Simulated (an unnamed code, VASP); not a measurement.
**Pd: VASP beside the unnamed code**

```
Pd
1.0
     0.07293    1.94490    1.94490
     1.94490    0.07293    1.94490
     2.01783    2.01783    0.00000
Pd
1
Direct
  0.00000 0.00000 0.00000
```

Change from the starting cell: strain +0.0750 x Voigt [0, 0, 0, 0, 0, 1], atoms carried along.

Alike in both runs: task single point; functional PBE; k mesh 20 × 20 × 20; occupations gaussian, width 0.15 eV; no spin polarisation.

|  | VASP | unnamed code |
| --- | --- | --- |
| version | VASP 6.6.1 | unnamed code |
| potentials or method | VASP PAW PBE potentials, release 64 (Pd) | scalar-relativistic, plane waves, PAW |
| plane-wave cutoff (eV) | 520 | 420 |
| valence electrons in the cell | 10 | 18 |

The unnamed code gave:

```
gap on the k mesh at the Fermi level (eV)                     : none
pressure (GPa)                                                : 8.9
traceless stress, the component that is largest in VASP (GPa) : -6.64
```

Task: Which values does VASP return?

Result: gap on the k mesh at the Fermi level (eV): none; pressure (GPa): 8.5; traceless stress, the component that is largest in VASP (GPa): -6.59.

A gap of «none» marks a metal or a gap that the smearing closes. The functional is the same, so the differences come from potentials, cutoffs and numerics. VASP's potentials hold 10 valence electrons a cell and the unnamed code's 18, so a difference there can come from the potentials and not from the codes.

Cost of the runs:

- unnamed code: 13 s of wall time on 1 thread of an Arm Neoverse V1, started by `dft run input.yaml --threads 1 --pin off --max-ram 2560MiB --backend cpu --events-out ev --progress --plain --runs-dir out`.

Each time is that of a single run on a shared host, so it is rough. A time includes anything else that the run computed. The unnamed code was a development build.
